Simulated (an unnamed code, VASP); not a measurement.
# AgI in VASP and in the unnamed code

INCAR

```
SYSTEM = AgI
  PREC = Accurate
  ENCUT = 500
  EDIFF = 1E-6
  ISMEAR = -1
  SIGMA = 0.05
  LREAL = .False.
  LASPH = .True.
  NELM = 200
  ALGO = Normal
  ISIF = 2
  LWAVE = .False.
  LCHARG = .True.
  LMAXMIX = 4
  LDAU = .True.
  LDAUTYPE = 2
  LDAUL = -1 2
  LDAUU = 0 4
  LDAUJ = 0 0
  LDAUPRINT = 1
  GGA = PS
  LELF = .True.
  LVHAR = .True.
  NBANDS = 26
  GGA_COMPAT = .False.
```

File KPOINTS:

```
regular mesh
0
Gamma
  7 7 4
  0 0 0
```

The input POSCAR:

```
AgI
1.0
    4.5900000000      0.0000000000      0.0000000000
   -2.2950000000      3.9750566034      0.0000000000
    0.0000000000      0.0000000000      7.5200000000
I Ag
2 2
Direct
    0.3333333333      0.6666666667      0.5000000000
    0.6666666667      0.3333333333      0.0000000000
    0.3333333333      0.6666666667      0.1300000000
    0.6666666667      0.3333333333      0.6300000000
```

The input input.yaml:

```yaml
crystal:
  lattice:
    - [4.59, 0.0, 0.0]
    - [-2.295, 3.9750566034, 0.0]
    - [0.0, 0.0, 7.52]
  atoms:
    - { symbol: I, position: [0.3333333333, 0.6666666667, 0.5] }
    - { symbol: I, position: [0.6666666667, 0.3333333333, 0.0] }
    - { symbol: Ag, position: [0.3333333333, 0.6666666667, 0.13] }
    - { symbol: Ag, position: [0.6666666667, 0.3333333333, 0.63] }
kpoints:
  mp_grid: { grid: [7, 7, 4] }
scf:
  occupations: { method: fermi_dirac, width: 0.05 }
hamiltonian:
  xc: pbesol
  pseudopotentials: { kind: all_electron, lapw: { basis_error: 0.002 } }
  hubbard:
    sites: [{ species: Ag, l: d, u_eff: 4 }]
    double_counting: fll
    projectors: ortho-atomic
output:
  forces: true
  stress: true
  eigenvalues: true
  dos: { projected: false, de: 0.2, e_range: [-20, 6] }
  hubbard: {}
```

Alike in both runs: functional PBEsol; k mesh 7 × 7 × 4; occupations fermi-dirac, width 0.05 eV; no spin polarisation; Hubbard terms Ag d U = 4.0 eV.

|  | VASP | unnamed code |
| --- | --- | --- |
| version | VASP 6.6.1 | unnamed code |
| potentials or method | VASP PAW PBE potentials, release 64 (I, Ag), cutoff 500 eV | all-electron LAPW, scalar-relativistic |
| task | single point | density of states |

|  | VASP | unnamed code | unnamed code less VASP |
| --- | --- | --- | --- |
| gap on the k mesh at the Fermi level (eV) | 1.73 | 1.68 | -0.048 |
| least direct gap on the mesh (eV) | 1.73 | 1.68 | -0.048 |
| pressure (GPa) | -0.5 | -0.1 | +0.39 |
| traceless stress, the component that is largest in VASP (GPa) | 0.30 | 0.36 | +0.057 |
| rms of the force components (eV/Å) | 0.046 | 0.052 | +0.0065 |

VASP's potentials were made for PBE, not for PBEsol. The programs project onto different local orbitals, so the same U acts differently, and such runs can settle in different states. Atom by atom the forces differ by 0.006 eV/Å (rms over components). The unnamed code ran all-electron here, and VASP with PAW potentials.

Spin-orbit coupling is off throughout. Noted on the unnamed code's run: U is the effective U less J, on atomic orbitals that reach past the spheres.

Cost of the runs:

|  | VASP | unnamed code |
| --- | --- | --- |
| wall time | not given | 63 s |
| run on | 1 core | 2 threads |
| processor | Intel Xeon 6975P-C (Granite Rapids) | Intel Xeon at 2.5 GHz (Skylake/Cascade Lake) |
| launch command | `mpirun -np 1 vasp_std > vasp.out` | `dft run input.yaml --threads 2 --pin off --max-ram 8192MiB --backend cpu --events-out ev --progress --plain --runs-dir out` |

Each run was timed once on a shared host, so it is rough. A time includes anything else that the run computed. The unnamed code was a development build. These times show the scale of the cost.
